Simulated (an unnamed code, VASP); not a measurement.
## One calculation of Sn12O23, two programs

INCAR

```
SYSTEM = Sn12O23
PREC     = Accurate       ! precision mode
ENCUT    = 520            ! plane-wave cutoff, eV
EDIFF    = 1E-7           ! SCF threshold, eV
ISMEAR   = 0              ! smearing method
SIGMA    = 0.05           ! smearing width, eV
LREAL    = Auto         
LASPH    = .TRUE.         ! aspherical terms in the spheres
NELM     = 150            ! most SCF steps
ALGO     = Normal         ! electronic algorithm
ISIF     = 2              ! what is computed and relaxed
LWAVE    = .FALSE.        ! write WAVECAR
LCHARG   = .FALSE.        ! write CHGCAR
ISPIN    = 2              ! spin polarisation
MAGMOM   = 0 0 0 0 0 0 0 0 0 0 0 0 0 0 0 0 0 0 0 0 0 0 0 0 0 0 0 0 0 0 0 0 0 0 0 ! initial moments
LORBIT   = 11             ! projections on sites
GGA      = PE             ! functional
NBANDS   = 180            ! bands
NCORE    = 4
```

The input KPOINTS:

```
regular mesh
0
G
  2 2 1
  0 0 0
```

File POSCAR:

```
Sn12O23
1.0
   -5.3733100000      5.3733100000      1.6162330000
   -5.3733100000     -5.3733100000      1.6162330000
    0.0000000000      0.0000000000      9.6973980000
Sn O
12 23
Direct
    0.1838304382      0.4798300925      0.0560562427
    0.1848043598      0.4829739639      0.3880549288
    0.1827218270      0.4853761865      0.7211617453
    0.4825353431      0.8200586791      0.1169086450
    0.4839655197      0.8196780520      0.4481855869
    0.4812280143      0.8156016207      0.7835014835
    0.5445697946      0.1955540648      0.2098907602
    0.5124681017      0.1815089869      0.5512385357
    0.5136930296      0.1818238269      0.8833967173
    0.8133612363      0.5092066541      0.2815945014
    0.8167108474      0.5174324294      0.6100936555
    0.8136376537      0.5119908188      0.9424639588
    0.7014448124      0.3772943846      0.4895408521
    0.7016867326      0.3786404168      0.8168740950
    0.3875386428      0.3014984503      0.0514359511
    0.3870072923      0.3019887778      0.3850092849
    0.3792278864      0.2987087197      0.7202928710
    0.6136133258      0.6943362256      0.2802205702
    0.6162476563      0.7005131944      0.6134825115
    0.6122597182      0.6946174323      0.9498791064
    0.2934433415      0.6217930714      0.1801562894
    0.2950834023      0.6231265550      0.5127814446
    0.2927564860      0.6201796028      0.8480216817
    0.0522673291      0.3609056363      0.2634523674
    0.0528748304      0.3663135094      0.5963178357
    0.0511561463      0.3623429646      0.9309537277
    0.3786797103      0.9598665500      0.2767203520
    0.3621045834      0.9468060689      0.6143196907
    0.3625495010      0.9468830592      0.9487582935
    0.9376433899      0.6252046983      0.0726496969
    0.9453642785      0.6324667341      0.4006493711
    0.9448399017      0.6344691112      0.7380133460
    0.6427385104      0.0511071745      0.0454156146
    0.6426571411      0.0513538546      0.3894803184
    0.6320402055      0.0502331882      0.7195618884
```

Input for the unnamed code:

```yaml
crystal:
  lattice:
    - [-5.37331, 5.37331, 1.616233]
    - [-5.37331, -5.37331, 1.616233]
    - [0.0, 0.0, 9.697398]
  atoms:
    - { symbol: Sn, position: [0.1838304382, 0.4798300925, 0.0560562427] }
    - { symbol: Sn, position: [0.1848043598, 0.4829739639, 0.3880549288] }
    - { symbol: Sn, position: [0.182721827, 0.4853761865, 0.7211617453] }
    - { symbol: Sn, position: [0.4825353431, 0.8200586791, 0.116908645] }
    - { symbol: Sn, position: [0.4839655197, 0.819678052, 0.4481855869] }
    - { symbol: Sn, position: [0.4812280143, 0.8156016207, 0.7835014835] }
    - { symbol: Sn, position: [0.5445697946, 0.1955540648, 0.2098907602] }
    - { symbol: Sn, position: [0.5124681017, 0.1815089869, 0.5512385357] }
    - { symbol: Sn, position: [0.5136930296, 0.1818238269, 0.8833967173] }
    - { symbol: Sn, position: [0.8133612363, 0.5092066541, 0.2815945014] }
    - { symbol: Sn, position: [0.8167108474, 0.5174324294, 0.6100936555] }
    - { symbol: Sn, position: [0.8136376537, 0.5119908188, 0.9424639588] }
    - { symbol: O, position: [0.7014448124, 0.3772943846, 0.4895408521] }
    - { symbol: O, position: [0.7016867326, 0.3786404168, 0.816874095] }
    - { symbol: O, position: [0.3875386428, 0.3014984503, 0.0514359511] }
    - { symbol: O, position: [0.3870072923, 0.3019887778, 0.3850092849] }
    - { symbol: O, position: [0.3792278864, 0.2987087197, 0.720292871] }
    - { symbol: O, position: [0.6136133258, 0.6943362256, 0.2802205702] }
    - { symbol: O, position: [0.6162476563, 0.7005131944, 0.6134825115] }
    - { symbol: O, position: [0.6122597182, 0.6946174323, 0.9498791064] }
    - { symbol: O, position: [0.2934433415, 0.6217930714, 0.1801562894] }
    - { symbol: O, position: [0.2950834023, 0.623126555, 0.5127814446] }
    - { symbol: O, position: [0.292756486, 0.6201796028, 0.8480216817] }
    - { symbol: O, position: [0.0522673291, 0.3609056363, 0.2634523674] }
    - { symbol: O, position: [0.0528748304, 0.3663135094, 0.5963178357] }
    - { symbol: O, position: [0.0511561463, 0.3623429646, 0.9309537277] }
    - { symbol: O, position: [0.3786797103, 0.95986655, 0.276720352] }
    - { symbol: O, position: [0.3621045834, 0.9468060689, 0.6143196907] }
    - { symbol: O, position: [0.362549501, 0.9468830592, 0.9487582935] }
    - { symbol: O, position: [0.9376433899, 0.6252046983, 0.0726496969] }
    - { symbol: O, position: [0.9453642785, 0.6324667341, 0.4006493711] }
    - { symbol: O, position: [0.9448399017, 0.6344691112, 0.738013346] }
    - { symbol: O, position: [0.6427385104, 0.0511071745, 0.0454156146] }
    - { symbol: O, position: [0.6426571411, 0.0513538546, 0.3894803184] }
    - { symbol: O, position: [0.6320402055, 0.0502331882, 0.7195618884] }
magnetization:
  spin_polarized: true
basis:
  ecutwfc: 420
  fft_grid_basis: typed
kpoints:
  mp_grid: { grid: [2, 2, 1] }
hamiltonian:
  xc: pbe
  pseudopotentials: { kind: paw }
scf:
  occupations: { method: gaussian, width: 0.05 }
  n_extra_bands: 13
output:
  forces: true
  stress: false
  eigenvalues: true
  bader: false
  write_density: false
  volumetric_format: npy
  populations: true
  band_densities:
    - { e_range: [-1.38, -0.77] }
    - { e_range: [0.77, 1.38] }
    - { e_range: [0.75, 0.9] }
    - { e_range: [1.29, 1.76] }
    - { e_range: [3.8, 4.13] }
  dos:
    e_range: [-30, 8]
    de: 0.02
    method: { smearing: { sigma: 0.03, scheme: gaussian } }
    projected: { site_lists: { O: [O], Sn: [Sn] } }
checkpoint:
  read: start.run
  write: ck
  compress: false
  write_wavefunctions: false
  write_every: 100000
```

Alike in both runs: task single point; functional PBE; k mesh 2 × 2 × 1; occupations gaussian, width 0.05 eV; collinear spin.

```csv
,VASP,unnamed code
version,VASP 6.6.1,unnamed code
potentials or method,"VASP PAW PBE potentials, release 64 (Sn_d, O)","scalar-relativistic, plane waves, PAW"
plane-wave cutoff (eV),520,420
valence electrons in the cell,306,306
```

|  | VASP | unnamed code | unnamed code less VASP |
| --- | --- | --- | --- |
| gap on the k mesh at the Fermi level (eV) | 1.56 | 1.56 | 0.000 |
| rms of the force components (eV/Å) | 0.021 | 0.008 | -0.0132 |

Atom by atom the forces differ by 0.020 eV/Å (rms over components). With one functional, cell and mesh, what is left measures potentials, basis and numerics. The unnamed code's warnings: stability check not made.

The k mesh is coarse, so the values compare programs but aren't converged.

How long it took:

|  | unnamed code | VASP |
| --- | --- | --- |
| wall time | 40 s | not given |
| run on | 4 threads | 4 cores (one MPI rank each) |
| processor | Intel Xeon Platinum 8259CL (Skylake/Cascade Lake) | Intel Xeon Platinum 8488C (Sapphire Rapids) |
| launch command | `dft run input.yaml --threads 4 --pin off --max-ram 10240MiB --backend cpu --events-out ev --progress --plain --runs-dir out` | `mpirun -np 4 vasp_std > vasp.out` |

Each time is that of a single run on a host shared with other jobs, which can slow it. A run may also have computed things that aren't shown. The unnamed code was a development build. These times show the scale of the cost.
